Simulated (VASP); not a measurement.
# C (P6_3/mmc) in VASP: further runs

The runs below take C through single point, with LDA.

Everything below comes from runs of VASP 6.6.1. Logs are shortened: lines on timing, memory, paths and dates and some standing lists are left out, and cuts for length are marked.

## (1) The cell of the first run

It takes space group P6_3/mmc (No. 194, hexagonal). Conventional cell: a = 2.431 Å, b = 2.431 Å, c = 8.598 Å, α = 90.00°, β = 90.00°, γ = 120.00°. C (site symmetry 3m) has 4 C at 1.52 to 1.53 Å within 2.0 Å. C (site symmetry 3m) has 4 C at 1.53 to 1.57 Å within 2.0 Å.

## (2) Single point, LDA (atoms displaced along a vibrational mode, the cell strained)

Contents of INCAR:

```
PREC = Accurate
ENCUT = 1300
EDIFF = 1E-6
ISMEAR = 0
SIGMA = 0.05
LREAL = F
LASPH = T
NELM = 120
ALGO = Normal
ISIF = 2
LWAVE = F
LCHARG = F
NBANDS = 26
GGA_COMPAT = F
```

Contents of KPOINTS:

```
Automatic mesh
0
Gamma
  12 12 4
```

Contents of POSCAR:

```
C
1.0
    2.4314921993      0.0000000000      0.0000000000
   -1.2157460996      2.1057340137      0.0000000000
    0.0000000000      0.0000000000      8.5978723127
C
8
Direct
    0.0000000000      0.0000000000      0.0885539126
    0.0000000000      0.0000000000      0.5885539126
    0.0000000000      0.0000000000      0.4114460874
    0.0000000000      0.0000000000      0.9114460874
    0.3333333333      0.6666666667      0.1589518456
    0.6666666667      0.3333333333      0.6589518456
    0.3333333333      0.6666666667      0.3410481544
    0.6666666667      0.3333333333      0.8410481544
```

Potentials or basis: VASP PAW LDA potentials, release 64 (C_h).

Started as:

```
> cat potpaw_LDA.64/C_h/POTCAR > POTCAR
> mpirun -np 1 vasp_std > vasp.out
```

OUTCAR:

```text
PREC = Accurate
   ENCUT = 1300
   EDIFF = 1E-6
   ISMEAR = 0
   LREAL = F
   LASPH = T
   NELM = 120
   ISIF = 2

 ion  position               nearest neighbor table
   1  0.000  0.000  0.089-   4 1.52
   2  0.000  0.000  0.589-   3 1.52
   3  0.000  0.000  0.411-   2 1.52
   4  0.000  0.000  0.911-   1 1.52
   5  0.333  0.667  0.159-
   6  0.667  0.333  0.659-
   7  0.333  0.667  0.341-
   8  0.667  0.333  0.841-

  LATTYP: Found a hexagonal cell.
 ALAT       =     2.4314921993
 C/A-ratio  =     3.5360476645

  Lattice vectors:

 A1 = (   2.4314921993,   0.0000000000,   0.0000000000)
 A2 = (  -1.2157460996,   2.1057340137,   0.0000000000)
 A3 = (   0.0000000000,   0.0000000000,   8.5978723127)

Analysis of symmetry for initial positions (statically):
=====================================================================
 Subroutine PRICEL returns:
 Original cell was already a primitive cell.

 Routine SETGRP: Setting up the symmetry group for a
 hexagonal supercell.

 Subroutine GETGRP returns: Found 24 space group operations
 (whereof 12 operations were pure point group operations)
 out of a pool of 24 trial point group operations.

The static configuration has the point symmetry D_3d.
 The point group associated with its full space group is D_6h.

Analysis of symmetry for dynamics (positions and initial velocities):
=====================================================================
 Subroutine PRICEL returns:
 Original cell was already a primitive cell.

 Routine SETGRP: Setting up the symmetry group for a
 hexagonal supercell.

 Subroutine GETGRP returns: Found 24 space group operations
 (whereof 12 operations were pure point group operations)
 out of a pool of 24 trial point group operations.

The dynamic configuration has the point symmetry D_3d.
 The point group associated with its full space group is D_6h.

 Subroutine INISYM returns: Found 24 space group operations
 (whereof 12 operations are pure point group operations),
 and found     1 'primitive' translations

----------------------------------------------------------------------------------------

                                     Primitive cell

  volume of cell :      44.0218

  direct lattice vectors                    reciprocal lattice vectors
     2.431492199  0.000000000  0.000000000     0.411270084  0.237446893  0.000000000
    -1.215746100  2.105734014  0.000000000     0.000000000  0.474893787  0.000000000
     0.000000000  0.000000000  8.597872313     0.000000000  0.000000000  0.116307845

  length of vectors
     2.431492199  2.431492199  8.597872313     0.474893787  0.474893787  0.116307845

  position of ions in fractional coordinates (direct lattice)
     0.000000000  0.000000000  0.088553913
     0.000000000  0.000000000  0.588553913
     0.000000000  0.000000000  0.411446087
     0.000000000  0.000000000  0.911446087
     0.333333333  0.666666667  0.158951846
     0.666666667  0.333333333  0.658951846
     0.333333333  0.666666667  0.341048154
     0.666666667  0.333333333  0.841048154

  ion indices of the primitive-cell ions
   primitive index   ion index
                 1           1
                 2           2
                 3           3
                 4           4
                 5           5
                 6           6
                 7           7
                 8           8

----------------------------------------------------------------------------------------

 KPOINTS: Automatic mesh

Automatic generation of k-mesh.
 Grid dimensions read from file:
 generate k-points for:   12   12    4

 Generating k-lattice:

  Cartesian coordinates                     Fractional coordinates (reciprocal lattice)
     0.034272507  0.019787241  0.000000000     0.083333333  0.000000000  0.000000000
     0.000000000  0.039574482  0.000000000     0.000000000  0.083333333  0.000000000
     0.000000000  0.000000000  0.029076961     0.000000000  0.000000000  0.250000000

  Length of vectors
     0.039574482  0.039574482  0.029076961

  Shift w.r.t. Gamma in fractional coordinates (k-lattice)
     0.000000000  0.000000000  0.000000000

 Subroutine IBZKPT returns following result:
 ===========================================

 Found     57 irreducible k-points:

 Following reciprocal coordinates:
            Coordinates               Weight
  0.000000  0.000000  0.000000      1.000000
  0.083333  0.000000  0.000000      6.000000
  0.166667  0.000000  0.000000      6.000000
  0.250000 -0.000000  0.000000      6.000000
  0.333333 -0.000000  0.000000      6.000000
  0.416667 -0.000000  0.000000      6.000000
[... 16 lines left out ...]
  0.250000 -0.000000  0.250000     12.000000
  0.333333 -0.000000  0.250000     12.000000
 [... further k-points ...]
   k-points           NKPTS =     57   k-points in BZ     NKDIM =     57   number of bands    NBANDS=     26
   number of dos      NEDOS =    301   number of ions     NIONS =      8
   total plane-waves  NPLWV =  97200
   dimension x,y,z NGX =    30 NGY =   30 NGZ =  108
   dimension x,y,z NGXF=    60 NGYF=   60 NGZF=  216
   ions per type =               8
   NGX,Y,Z   is equivalent  to a cutoff of  20.51, 20.51, 20.88 a.u.
   NGXF,Y,Z  is equivalent  to a cutoff of  41.02, 41.02, 41.77 a.u.
 SYSTEM =  unknown system
   PREC   = accura    normal or accurate (medium, high low for compatibility)
   ISTART =      0    job   : 0-new  1-cont  2-samecut
   ICHARG =      2    charge: 1-file 2-atom 10-const
   ISPIN  =      1    spin polarized calculation?
   LNONCOLLINEAR =      F non collinear calculations
   LSORBIT =      F    spin-orbit coupling
   LASPH  =      T    aspherical Exc in radial PAW
   ENCUT  = 1300.0 eV  95.55 Ry    9.77 a.u.   7.15  7.15 25.28*2*pi/ulx,y,z
   NELM   =    120;   NELMIN=  2; NELMDL= -5     # of ELM steps
   EDIFF  = 0.1E-05   stopping-criterion for ELM
   LREAL  =      F    real-space projection
   EDIFFG = 0.1E-04   stopping-criterion for IOM
   NSW    =      0    number of steps for IOM
   IBRION =     -1    ionic relax: 0-MD 1-quasi-New 2-CG
   NFREE  =      0    steps in history (QN), initial steepest desc. (CG)
   ISIF   =      2    stress and relaxation
   ISYM   =      2    0-nonsym 1-usesym 2-fastsym
   POTIM  = 0.5000    time-step for ionic-motion
   TEBEG  =    0.0;   TEEND  =   0.0 temperature during run
   PSTRESS=    0.0 pullay stress
   NELECT =      32.0000    total number of electrons
   NUPDOWN=      -1.0000    fix difference up-down
   EMIN   =  10.00;   EMAX   =-10.00  energy-range for DOS
   EFERMI =   0.00;   METHOD = LEGACY
   ISMEAR =     0;   SIGMA  =   0.05  broadening in eV -4-tet -1-fermi 0-gaus
   EFERMI_NEDOS =   21; number of points for ismear=-14 and -15
   IALGO  =     38    algorithm
   IMIX   =      4    mixing-type and parameters
     AMIX     =   0.40;   BMIX     =  1.00
     AMIX_MAG =   1.60;   BMIX_MAG =  1.00
  volume/ion in A,a.u.               =       5.50        37.13
  Fermi-wavevector in a.u.,A,eV,Ry     =   1.471982  2.781642 29.480146  2.166730
  Thomas-Fermi vector in A             =   2.587052
   LORBIT       =      0    0 simple, 1 ext, 2 COOP (PROOUT), +10 PAW based schemes
   GGA     = CA    functional components
   LHFCALC =     F    Hartree Fock is set to
   AEXX    =    0.0000 exact exchange contribution
   IVDW    =     0    specifies the selected vdW correction
   LEPSILON=     F    determine dielectric tensor
   LRPA    =     F    only Hartree local field effects (RPA)
 non-spin polarized calculation
 Gauss-broadening in eV      SIGMA  =   0.05
  energy-cutoff  :     1300.00
  volume of cell :       44.02
 maximum number of plane-waves:      4724
 NGX is ok and might be reduce to    30

 number of electron      32.0000000 magnetization

 Free energy of the ion-electron system (eV)
  ---------------------------------------------------
  ext. energy  EPLUGINS =         0.00000000
  ---------------------------------------------------
  free energy    TOTEN  =       -80.13966697 eV

  energy without entropy =      -80.13966697  energy(sigma->0) =      -80.13966697

 E-fermi :  12.4404     XC(G=0): -13.8096

 val. band max:       12.1677390536   @ k =   0.0000   0.0000   0.0000
 cond. band min:      15.4815416571   @ k =   0.3333   0.3333   0.5000
 fundamental gap:      3.3138026035
 Fermi energy:        12.4404437745

 k-point     1 :       0.0000    0.0000    0.0000
  band No.  band energies     occupation
      1     -10.3807      2.00000
      2      -8.9269      2.00000
      3      -8.7152      2.00000
      4      -5.2351      2.00000
      5      -2.7363      2.00000
      6       3.3571      2.00000
[... 18 lines left out ...]
     25      20.7039      0.00000
     26      20.9955      0.00000

 k-point     2 :       0.0833    0.0000    0.0000
  band No.  band energies     occupation
      1     -10.1962      2.00000
      2      -8.7449      2.00000
      3      -8.5338      2.00000
      4      -5.0685      2.00000
      5      -2.5609      2.00000
      6       3.4721      2.00000
[... 18 lines left out ...]
     25      21.0455      0.00000
     26      21.3850      0.00000

 k-point     3 :       0.1667    0.0000    0.0000
  band No.  band energies     occupation
      1      -9.6443      2.00000
      2      -8.2009      2.00000
      3      -7.9913      2.00000
      4      -4.5704      2.00000
      5      -2.0435      2.00000
      6       3.7841      2.00000
[... 18 lines left out ...]
     25      21.7659      0.00000
     26      22.4187      0.00000

 k-point     4 :       0.2500   -0.0000    0.0000
  band No.  band energies     occupation
      1      -8.7306      2.00000
      2      -7.3010      2.00000
      3      -7.0950      2.00000
      4      -3.7472      2.00000
      5      -1.2218      2.00000
      6       3.7430      2.00000
[... 18 lines left out ...]
     25      22.2561      0.00000
     26      22.6730      0.00000

 k-point     5 :       0.3333   -0.0000    0.0000
  band No.  band energies     occupation
      1      -7.4682      2.00000
      2      -6.0598      2.00000
      3      -5.8634      2.00000
      4      -2.6181      2.00000
      5      -0.3024      2.00000
      6       1.3040      2.00000
[... 18 lines left out ...]
     25      22.5627      0.00000
     26      22.9538      0.00000

 k-point     6 :       0.4167   -0.0000    0.0000
  band No.  band energies     occupation
      1      -5.8938      2.00000
      2      -4.5198      2.00000
      3      -4.3748      2.00000
      4      -1.4153      2.00000
      5      -1.3440      2.00000
      6      -0.1262      2.00000
[... 427 lines left out ...]
 k-point    21 :       0.0833    0.0000    0.2500
  band No.  band energies     occupation
      1     -10.0983      2.00000
      2      -9.3219      2.00000
      3      -7.7788      2.00000
      4      -5.7089      2.00000
      5      -1.7531      2.00000
      6       1.6278      2.00000
[... 18 lines left out ...]
     25      20.9333      0.00000
     26      21.5133      0.00000

 k-point    22 :       0.1667    0.0000    0.2500
  band No.  band energies     occupation
      1      -9.5468      2.00000
      2      -8.7745      2.00000
      3      -7.2418      2.00000
      4      -5.1960      2.00000
      5      -1.2579      2.00000
      6       2.0296      2.00000
[... 18 lines left out ...]
     25      21.8584      0.00000
     26      22.9799      0.00000

 k-point    23 :       0.2500   -0.0000    0.2500
  band No.  band energies     occupation
      1      -8.6340      2.00000
      2      -7.8689      2.00000
      3      -6.3550      2.00000
      4      -4.3501      2.00000
      5      -0.4760      2.00000
      6       2.5818      2.00000
[... 18 lines left out ...]
     25      21.7445      0.00000
     26      23.2700      0.00000

 k-point    24 :       0.3333   -0.0000    0.2500
  band No.  band energies     occupation
      1      -7.3730      2.00000
      2      -6.6197      2.00000
      3      -5.1373      2.00000
      4      -3.1946      2.00000
      5       0.2981      2.00000
      6       1.4501      2.00000
[... 18 lines left out ...]
     25      21.6888      0.00000
     26      23.0510      0.00000

 [... further k-points ...]
[... 5 lines left out ...]
  --------------------------------------------------------------------------------------
  -------------------------------------------------------------------------------------
  Total        8.4248134      8.4248134    -15.6124385      0.0000000     -0.0000000      0.0000000
  in kB      306.6221238    306.6221238   -568.2166275      0.0000000     -0.0000000      0.0000000
  external PRESSURE =      15.0092067 kB  Pullay stress =       0.0000000 kB

 VOLUME and BASIS-vectors are now :
 -----------------------------------------------------------------------------
  energy-cutoff  :     1300.00
  volume of cell :       44.02
      direct lattice vectors                 reciprocal lattice vectors
     2.431492199  0.000000000  0.000000000     0.411270084  0.237446893  0.000000000
    -1.215746100  2.105734014  0.000000000     0.000000000  0.474893787  0.000000000
     0.000000000  0.000000000  8.597872313     0.000000000  0.000000000  0.116307845

 POSITION                                       TOTAL-FORCE (eV/Angst)
 -----------------------------------------------------------------------------------
      0.00000      0.00000      0.76138        -0.000000      0.000000      2.660794
      0.00000      0.00000      5.06031         0.000000      0.000000      2.660794
      0.00000      0.00000      3.53756         0.000000     -0.000000     -2.660794
      0.00000      0.00000      7.83650         0.000000     -0.000000     -2.660794
     -0.00000      1.40382      1.36665         0.000000     -0.000000     -2.044596
      1.21575      0.70191      5.66558        -0.000000     -0.000000     -2.044596
     -0.00000      1.40382      2.93229         0.000000      0.000000      2.044596
      1.21575      0.70191      7.23122        -0.000000      0.000000      2.044596
 -----------------------------------------------------------------------------------
    total drift:                               -0.000000      0.000000      0.000000

  FREE ENERGIE OF THE ION-ELECTRON SYSTEM (eV)
  ---------------------------------------------------
  free  energy   TOTEN  =       -80.1396669687 eV

  energy  without entropy=      -80.1396669687  energy(sigma->0) =      -80.13966697
```

Run time: 5.8 min. Hardware: 1 thread of AMD EPYC 7R43 (Zen 3), shared host; peak memory 0.3 GiB.

What came out:

- Free energy: -80.1397 eV
- Pressure: 1.5 GPa
- Largest force: 2.661 eV/Å
- Band gap on the k mesh: 3.31 eV (least direct gap 4.11 eV)

Forces on the atoms (eV/Å):
```
C    0.000  0.000  2.661
C    0.000  0.000  2.661
C    0.000  0.000 -2.661
C    0.000  0.000 -2.661
C    0.000  0.000 -2.045
C    0.000  0.000 -2.045
C    0.000  0.000  2.045
C    0.000  0.000  2.045
```

Caveat: the cell differs from its parent crystal (atoms displaced along a vibrational mode, the cell strained); the stress differs along the axes, from -57 to 31 GPa; forces of over 1 eV/Å act on the atoms, so gaps and moduli don't describe the material at rest. A k mesh can miss the band edges.

## (3) Single point, LDA (atoms displaced along a vibrational mode, the cell strained)

Contents of INCAR:

```
SYSTEM = C
PREC = Accurate
ENCUT = 1300
EDIFF = 1E-6
ISMEAR = 0
SIGMA = 0.05
LREAL = .FALSE.
LASPH = .TRUE.
NELM = 120
ALGO = Normal
ISIF = 2
LWAVE = .FALSE.
LCHARG = .TRUE.
GGA = CA
LELF = .TRUE.
LVHAR = .TRUE.
NBANDS = 26
GGA_COMPAT = .FALSE.
```

Contents of KPOINTS:

```
Automatic mesh
0
G
  12 12 4
  0 0 0
```

Contents of POSCAR:

```
C
1.0
    2.4314921993      0.0000000000      0.0000000000
   -1.2157460996      2.1057340137      0.0000000000
    0.0000000000      0.0000000000      8.5978723127
C
8
Direct
    0.0000000000      0.0000000000      0.0900147857
    0.0000000000      0.0000000000      0.5900147857
    0.0000000000      0.0000000000      0.4099852143
    0.0000000000      0.0000000000      0.9099852143
    0.3333333333      0.6666666667      0.1578160184
    0.6666666667      0.3333333333      0.6578160184
    0.3333333333      0.6666666667      0.3421839816
    0.6666666667      0.3333333333      0.8421839816
```

Potentials or basis: VASP PAW LDA potentials, release 64 (C_h).

Started as:

```
> cat potpaw_LDA.64/C_h/POTCAR > POTCAR
> mpirun -np 1 vasp_std > vasp.out
```

OUTCAR:

```text
SYSTEM = C
   PREC = Accurate
   ENCUT = 1300
   EDIFF = 1E-6
   ISMEAR = 0
   LREAL = .FALSE.
   LASPH = .TRUE.
   NELM = 120
   ISIF = 2
   GGA = CA

 ion  position               nearest neighbor table
   1  0.000  0.000  0.090-   5 1.52   5 1.52   5 1.52
   2  0.000  0.000  0.590-   6 1.52   6 1.52   6 1.52
   3  0.000  0.000  0.410-   7 1.52   7 1.52   7 1.52
   4  0.000  0.000  0.910-   8 1.52   8 1.52   8 1.52
   5  0.333  0.667  0.158-   1 1.52   1 1.52   1 1.52
[... 914 lines left out ...]
  Total        8.5628106      8.5628106    -15.3777299      0.0000000      0.0000000      0.0000000
  in kB      311.6445485    311.6445485   -559.6743816      0.0000000      0.0000000      0.0000000
  external PRESSURE =      21.2049051 kB  Pullay stress =       0.0000000 kB

 VOLUME and BASIS-vectors are now :
 -----------------------------------------------------------------------------
  energy-cutoff  :     1300.00
  volume of cell :       44.02
      direct lattice vectors                 reciprocal lattice vectors
     2.431492199  0.000000000  0.000000000     0.411270084  0.237446893  0.000000000
    -1.215746100  2.105734014  0.000000000     0.000000000  0.474893787  0.000000000
     0.000000000  0.000000000  8.597872313     0.000000000  0.000000000  0.116307845

 POSITION                                       TOTAL-FORCE (eV/Angst)
 -----------------------------------------------------------------------------------
      0.00000      0.00000      0.77394        -0.000000      0.000000      1.713306
      0.00000      0.00000      5.07287         0.000000     -0.000000      1.713306
      0.00000      0.00000      3.52500        -0.000000      0.000000     -1.713306
      0.00000      0.00000      7.82394         0.000000      0.000000     -1.713306
     -0.00000      1.40382      1.35688        -0.000000     -0.000000     -1.311264
      1.21575      0.70191      5.65582         0.000000     -0.000000     -1.311264
     -0.00000      1.40382      2.94205        -0.000000      0.000000      1.311264
      1.21575      0.70191      7.24099         0.000000      0.000000      1.311264
 -----------------------------------------------------------------------------------
    total drift:                               -0.000000     -0.000000      0.000000

  FREE ENERGIE OF THE ION-ELECTRON SYSTEM (eV)
  ---------------------------------------------------
  free  energy   TOTEN  =       -80.3146549182 eV

  energy  without entropy=      -80.3146549182  energy(sigma->0) =      -80.31465492
```

Run time: 3.2 min. Hardware: 1 thread of Intel Xeon Platinum 8259CL at 2.50GHz (Skylake/Cascade Lake), shared host; peak memory 0.33 GiB.

What came out:

```
Free energy            : -80.3147 eV
Pressure               : 2.1 GPa
Largest force          : 1.713 eV/Å
Band gap on the k mesh : 3.74 eV (least direct gap 3.95 eV)
```

Forces in eV/Å, atoms in the order of the input:
```
C    0.000  0.000  1.713
C    0.000  0.000  1.713
C    0.000  0.000 -1.713
C    0.000  0.000 -1.713
C    0.000  0.000 -1.311
C    0.000  0.000 -1.311
C    0.000  0.000  1.311
C    0.000  0.000  1.311
```

Caveat: the cell differs from its parent crystal (atoms displaced along a vibrational mode, the cell strained); the stress differs along the axes, from -56 to 31 GPa; forces of over 1 eV/Å act on the atoms, so gaps and moduli don't describe the material at rest. A k mesh can miss the band edges.

(Continued in part 2 of 2.)
